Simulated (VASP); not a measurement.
A run of VASP 6.6.1 is set up as follows.

Contents of INCAR:

```
SYSTEM = NiCl3
  ALGO = Normal
  EDIFF = 1E-7
  EDIFFG = -0.01
  ENCUT = 600
  GGA = PS
  IBRION = 2
  ISIF = 3
  ISMEAR = -1
  LASPH = .TRUE.
  LCHARG = .FALSE.
  LREAL = .FALSE.
  LWAVE = .FALSE.
  NELM = 80
  NSW = 60
  PREC = Accurate
  SIGMA = 0.1
```

Contents of KPOINTS:

```
k-points
0
G
  4 4 3
  0 0 0
```

File POSCAR:

```
NiCl3
1.0
    3.1206840000      5.4051780000      0.0000000000
   -3.1206840000      5.4051780000      0.0000000000
    0.0000000000      0.0000000000      5.6323040000
Cl Ni
6 2
Direct
    0.3100000000      0.6900000000      0.2500000000
    0.3100000000      0.0000000000      0.7500000000
    0.0000000000      0.3100000000      0.2500000000
    0.6900000000      0.3100000000      0.7500000000
    0.6900000000      0.0000000000      0.2500000000
    0.0000000000      0.6900000000      0.7500000000
    0.0000000000      0.0000000000      0.0000000000
    0.0000000000      0.0000000000      0.5000000000
```

Potentials or basis: VASP PAW PBE potentials, release 64 (Cl, Ni).

Run with:

```console
$ cat potpaw_PBE.64/Cl/POTCAR potpaw_PBE.64/Ni/POTCAR > POTCAR
$ mpirun -np 1 vasp_std > vasp.out
```

Problem. What does it give for the band gap on the k mesh?

Solution. Zero (bands 31 and 32 overlap by 0.30 eV).

Problem. What does it give for the relaxed volume?

Solution. 22.05 Å³/atom.

Problem. Estimate the relaxed cell.

Solution. a = 6.042 Å, b = 6.042 Å, c = 5.578 Å, α = 90.00°, β = 90.00°, γ = 60.00°.

Problem. What does it give for the space group after relaxing (to 0.1 Å)?

Solution. P6_3/mcm (No. 193).

Final structure:
```
Cl Ni
1.0
     3.02111    5.23270    0.00000
    -3.02111    5.23270    0.00000
     0.00000    0.00000    5.57820
Cl Ni
6 2
Direct
  0.29382 0.70618 0.25000
  0.29382 0.00000 0.75000
  0.00000 0.29382 0.25000
  0.70618 0.29382 0.75000
  0.70618 0.00000 0.25000
  0.00000 0.70618 0.75000
  0.00000 0.00000 0.00000
  0.00000 0.00000 0.50000
```

Caveat: the k points lie up to 0.38 Å⁻¹ apart in the final cell; the PAW data sets were made with another functional, which shifts forces and pressure a little; the run has no spin polarisation; semilocal functionals often make such compounds metallic where correlation or magnetic order opens a gap, which also shifts bond lengths. With open d or f shells a metallic result of PBEsol can be an artefact of self-interaction; +U or a hybrid may open a gap.

Timing: the PBEsol cell relaxation behind this (8 atoms in its input) took 29 min of wall time on one MPI rank of Intel Xeon Platinum 8175M (Skylake/Cascade Lake). The host was shared with other jobs, which can slow a run.
